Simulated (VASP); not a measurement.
# CsCdCl3 (Pmmm) in VASP: further runs, part 2 of 2

VASP 6.6.1. The steps go on from the part before.

### 3 Single point, LDA (strain +0.0125 x Voigt [1, -1, 0, 0, 0, 0])

The input, INCAR:

```
SYSTEM = CsCdCl3
ALGO = Normal
EDIFF = 1E-6
ENCUT = 520
GGA = CA
ISIF = 2
ISMEAR = 0
LASPH = .True.
LCHARG = .False.
LREAL = .False.
LWAVE = .False.
NBANDS = 29
NELM = 60
PREC = Accurate
SIGMA = 0.05
```

The input, KPOINTS:

```
k-points
0
Gamma
  6 6 6
  0 0 0
```

The input, POSCAR:

```
CsCdCl3
1.0
    5.2650000000      0.0000000000      0.0000000000
    0.0000000000      5.1350000000      0.0000000000
    0.0000000000      0.0000000000      5.2000000000
Cs Cd Cl
1 1 3
Direct
    0.0000000000      0.0000000000      0.0000000000
    0.5000000000      0.5000000000      0.5000000000
    0.0000000000      0.5000000000      0.5000000000
    0.5000000000      0.0000000000      0.5000000000
    0.5000000000      0.5000000000      0.0000000000
```

Potentials or basis: VASP PAW LDA potentials, release 64 (Cs_sv, Cd, Cl).

Command:

```
$ cat potpaw_LDA.64/Cs_sv/POTCAR potpaw_LDA.64/Cd/POTCAR potpaw_LDA.64/Cl/POTCAR > POTCAR
$ mpirun -np 1 vasp_std > vasp.out
```

OUTCAR:

```text
SYSTEM = CsCdCl3
   EDIFF = 1E-6
   ENCUT = 520
   GGA = CA
   ISIF = 2
   ISMEAR = 0
   LASPH = .True.
   LREAL = .False.
   NELM = 60
   PREC = Accurate

 ion  position               nearest neighbor table
   1  0.000  0.000  0.000-
   2  0.500  0.500  0.500-   4 2.57   4 2.57   5 2.60   5 2.60   3 2.63   3 2.63
   3  0.000  0.500  0.500-   2 2.63   2 2.63
   4  0.500  0.000  0.500-   2 2.57   2 2.57
   5  0.500  0.500  0.000-   2 2.60   2 2.60

  LATTYP: Found a simple orthorhombic cell.
 ALAT       =     5.1350000000
 B/A-ratio  =     1.0126582278
 C/A-ratio  =     1.0253164557

  Lattice vectors:

 A1 = (   0.0000000000,   5.1350000000,   0.0000000000)
 A2 = (   0.0000000000,   0.0000000000,   5.2000000000)
 A3 = (   5.2650000000,   0.0000000000,   0.0000000000)

Analysis of symmetry for initial positions (statically):
=====================================================================
 Subroutine PRICEL returns:
 Original cell was already a primitive cell.

 Routine SETGRP: Setting up the symmetry group for a
 simple orthorhombic supercell.

 Subroutine GETGRP returns: Found  8 space group operations
 (whereof  8 operations were pure point group operations)
 out of a pool of  8 trial point group operations.

The static configuration has the point symmetry D_2h.

Analysis of symmetry for dynamics (positions and initial velocities):
=====================================================================
 Subroutine PRICEL returns:
 Original cell was already a primitive cell.

 Routine SETGRP: Setting up the symmetry group for a
 simple orthorhombic supercell.

 Subroutine GETGRP returns: Found  8 space group operations
 (whereof  8 operations were pure point group operations)
 out of a pool of  8 trial point group operations.

The dynamic configuration has the point symmetry D_2h.

 Subroutine INISYM returns: Found  8 space group operations
 (whereof  8 operations are pure point group operations),
 and found     1 'primitive' translations

----------------------------------------------------------------------------------------

                                     Primitive cell

  volume of cell :     140.5860

  direct lattice vectors                    reciprocal lattice vectors
     5.265000000  0.000000000  0.000000000     0.189933523  0.000000000  0.000000000
     0.000000000  5.135000000  0.000000000     0.000000000  0.194741967  0.000000000
     0.000000000  0.000000000  5.200000000     0.000000000  0.000000000  0.192307692

  length of vectors
     5.265000000  5.135000000  5.200000000     0.189933523  0.194741967  0.192307692

  position of ions in fractional coordinates (direct lattice)
     0.000000000  0.000000000  0.000000000
     0.500000000  0.500000000  0.500000000
     0.000000000  0.500000000  0.500000000
     0.500000000  0.000000000  0.500000000
     0.500000000  0.500000000  0.000000000

  ion indices of the primitive-cell ions
   primitive index   ion index
                 1           1
                 2           2
                 3           3
                 4           4
                 5           5

[... 25 lines left out ...]

 Following reciprocal coordinates:
            Coordinates               Weight
  0.000000  0.000000  0.000000      1.000000
  0.166667  0.000000  0.000000      2.000000
  0.333333  0.000000  0.000000      2.000000
  0.500000  0.000000  0.000000      1.000000
  0.000000  0.166667  0.000000      2.000000
  0.166667  0.166667  0.000000      4.000000
[... 16 lines left out ...]
  0.333333  0.166667  0.166667      8.000000
  0.500000  0.166667  0.166667      4.000000
 [... further k-points ...]
   k-points           NKPTS =     64   k-points in BZ     NKDIM =     64   number of bands    NBANDS=     29
   number of dos      NEDOS =    301   number of ions     NIONS =      5
   total plane-waves  NPLWV =  64000
   dimension x,y,z NGX =    40 NGY =   40 NGZ =   40
   dimension x,y,z NGXF=    80 NGYF=   80 NGZF=   80
   ions per type =               1   1   3
   NGX,Y,Z   is equivalent  to a cutoff of  12.63, 12.95, 12.79 a.u.
   NGXF,Y,Z  is equivalent  to a cutoff of  25.26, 25.90, 25.58 a.u.
 SYSTEM =  CsCdCl3
   PREC   = accura    normal or accurate (medium, high low for compatibility)
   ISTART =      0    job   : 0-new  1-cont  2-samecut
   ICHARG =      2    charge: 1-file 2-atom 10-const
   ISPIN  =      1    spin polarized calculation?
   LNONCOLLINEAR =      F non collinear calculations
   LSORBIT =      F    spin-orbit coupling
   LASPH  =      T    aspherical Exc in radial PAW
   ENCUT  =  520.0 eV  38.22 Ry    6.18 a.u.   9.79  9.55  9.67*2*pi/ulx,y,z
   NELM   =     60;   NELMIN=  2; NELMDL= -5     # of ELM steps
   EDIFF  = 0.1E-05   stopping-criterion for ELM
   LREAL  =      F    real-space projection
   EDIFFG = 0.1E-04   stopping-criterion for IOM
   NSW    =      0    number of steps for IOM
   IBRION =     -1    ionic relax: 0-MD 1-quasi-New 2-CG
   NFREE  =      0    steps in history (QN), initial steepest desc. (CG)
   ISIF   =      2    stress and relaxation
   ISYM   =      2    0-nonsym 1-usesym 2-fastsym
   POTIM  = 0.5000    time-step for ionic-motion
   TEBEG  =    0.0;   TEEND  =   0.0 temperature during run
   PSTRESS=    0.0 pullay stress
   NELECT =      42.0000    total number of electrons
   NUPDOWN=      -1.0000    fix difference up-down
   EMIN   =  10.00;   EMAX   =-10.00  energy-range for DOS
   EFERMI =   0.00;   METHOD = LEGACY
   ISMEAR =     0;   SIGMA  =   0.05  broadening in eV -4-tet -1-fermi 0-gaus
   EFERMI_NEDOS =   21; number of points for ismear=-14 and -15
   IALGO  =     38    algorithm
   IMIX   =      4    mixing-type and parameters
     AMIX     =   0.40;   BMIX     =  1.00
     AMIX_MAG =   1.60;   BMIX_MAG =  1.00
  volume/ion in A,a.u.               =      28.12       189.74
  Fermi-wavevector in a.u.,A,eV,Ry     =   1.094403  2.068121 16.295936  1.197718
  Thomas-Fermi vector in A             =   2.230707
   LORBIT       =      0    0 simple, 1 ext, 2 COOP (PROOUT), +10 PAW based schemes
   GGA     = CA    functional components
   LHFCALC =     F    Hartree Fock is set to
   AEXX    =    0.0000 exact exchange contribution
   IVDW    =     0    specifies the selected vdW correction
   LEPSILON=     F    determine dielectric tensor
   LRPA    =     F    only Hartree local field effects (RPA)
 non-spin polarized calculation
 Gauss-broadening in eV      SIGMA  =   0.05
  energy-cutoff  :      520.00
  volume of cell :      140.59
 maximum number of plane-waves:      3816
 NGX is ok and might be reduce to    40

 number of electron      42.0000004 magnetization

 Free energy of the ion-electron system (eV)
  ---------------------------------------------------
  ext. energy  EPLUGINS =         0.00000000
  ---------------------------------------------------
  free energy    TOTEN  =       -16.80204811 eV

  energy without entropy =      -16.80204811  energy(sigma->0) =      -16.80204811

 E-fermi :   0.1555     XC(G=0):  -9.1404

 val. band max:       -0.0525996673   @ k =   0.5000   0.5000   0.5000
 cond. band min:       1.4456892059   @ k =   0.0000   0.0000   0.0000
 fundamental gap:      1.4982888732
 Fermi energy:         0.1554921010

 k-point     1 :       0.0000    0.0000    0.0000
  band No.  band energies     occupation
      1     -19.0316      2.00000
      2     -13.6638      2.00000
      3     -13.1323      2.00000
      4     -13.0430      2.00000
      5      -6.6718      2.00000
      6      -6.6650      2.00000
[... 757 lines left out ...]
     28       8.3245      0.00000
     29       8.9442      0.00000

 [... further k-points ...]

------------------------ aborting loop because EDIFF is reached ----------------------------------------

  FORCE on cell =-STRESS in cart. coord.  units (eV):
  Direction    XX          YY          ZZ          XY          YZ          ZX
  --------------------------------------------------------------------------------------
  -------------------------------------------------------------------------------------
  Total       -1.9080573     -0.9762838     -1.4653003      0.0000000     -0.0000000      0.0000000
  in kB      -21.7450203    -11.1261396    -16.6991763      0.0000000     -0.0000000      0.0000000
  external PRESSURE =     -16.5234454 kB  Pullay stress =       0.0000000 kB

 VOLUME and BASIS-vectors are now :
 -----------------------------------------------------------------------------
  energy-cutoff  :      520.00
  volume of cell :      140.59
      direct lattice vectors                 reciprocal lattice vectors
     5.265000000  0.000000000  0.000000000     0.189933523  0.000000000  0.000000000
     0.000000000  5.135000000  0.000000000     0.000000000  0.194741967  0.000000000
     0.000000000  0.000000000  5.200000000     0.000000000  0.000000000  0.192307692

 POSITION                                       TOTAL-FORCE (eV/Angst)
 -----------------------------------------------------------------------------------
      0.00000      0.00000      0.00000         0.000000      0.000000      0.000000
      2.63250      2.56750      2.60000         0.000000      0.000000      0.000000
      0.00000      2.56750      2.60000         0.000000      0.000000      0.000000
      2.63250      0.00000      2.60000         0.000000      0.000000      0.000000
      2.63250      2.56750      0.00000         0.000000      0.000000      0.000000
 -----------------------------------------------------------------------------------
    total drift:                                0.000000      0.000000     -0.000000

  FREE ENERGIE OF THE ION-ELECTRON SYSTEM (eV)
  ---------------------------------------------------
  free  energy   TOTEN  =       -16.8020481138 eV

  energy  without entropy=      -16.8020481138  energy(sigma->0) =      -16.80204811
```

OSZICAR:

```text
N       E                     dE             d eps       ncg     rms          rms(c)
DAV:   1     0.295632457470E+03    0.29563E+03   -0.19582E+04  3712   0.130E+03
DAV:   2     0.487702327335E+01   -0.29076E+03   -0.28172E+03  4640   0.276E+02
DAV:   3    -0.175548576754E+02   -0.22432E+02   -0.22354E+02  4508   0.794E+01
DAV:   4    -0.178237538315E+02   -0.26890E+00   -0.26870E+00  4709   0.974E+00
DAV:   5    -0.178276053079E+02   -0.38515E-02   -0.38512E-02  4635   0.116E+00    0.853E+00
DAV:   6    -0.169344580014E+02    0.89315E+00   -0.16598E+00  4844   0.138E+01    0.713E+00
DAV:   7    -0.168145554630E+02    0.11990E+00   -0.53747E-01  4382   0.563E+00    0.371E+00
DAV:   8    -0.168050749451E+02    0.94805E-02   -0.17094E-01  4669   0.339E+00    0.865E-01
DAV:   9    -0.168020809369E+02    0.29940E-02   -0.20052E-02  4468   0.149E+00    0.200E-01
DAV:  10    -0.168020462176E+02    0.34719E-04   -0.18208E-03  4676   0.267E-01    0.465E-02
DAV:  11    -0.168020477957E+02   -0.15781E-05   -0.96276E-05  4406   0.801E-02    0.221E-02
DAV:  12    -0.168020481659E+02   -0.37022E-06   -0.10055E-05  4822   0.193E-02    0.285E-03
DAV:  13    -0.168020481138E+02    0.52073E-07   -0.50759E-07  2780   0.448E-03
   1 F= -.16802048E+02 E0= -.16802048E+02  d E =-.771430E-11
```

Wall time 1.9 min (1 thread of Intel Xeon 8481C, shared host); peak memory 0.37 GiB.

Results:

- Free energy: -16.8020 eV
- Pressure: -1.7 GPa
- Band gap on the k mesh: 1.50 eV (least direct gap 2.12 eV)

Stress tensor (GPa, compression positive):
```
-2.17  0.00  0.00
 0.00 -1.11  0.00
 0.00  0.00 -1.67
```

Caveat: the cell differs from its parent crystal (strain +0.0125 x Voigt [1, -1, 0, 0, 0, 0]); spin-orbit coupling is left out, which moves the levels of the heavy elements. A k mesh can miss the band edges.
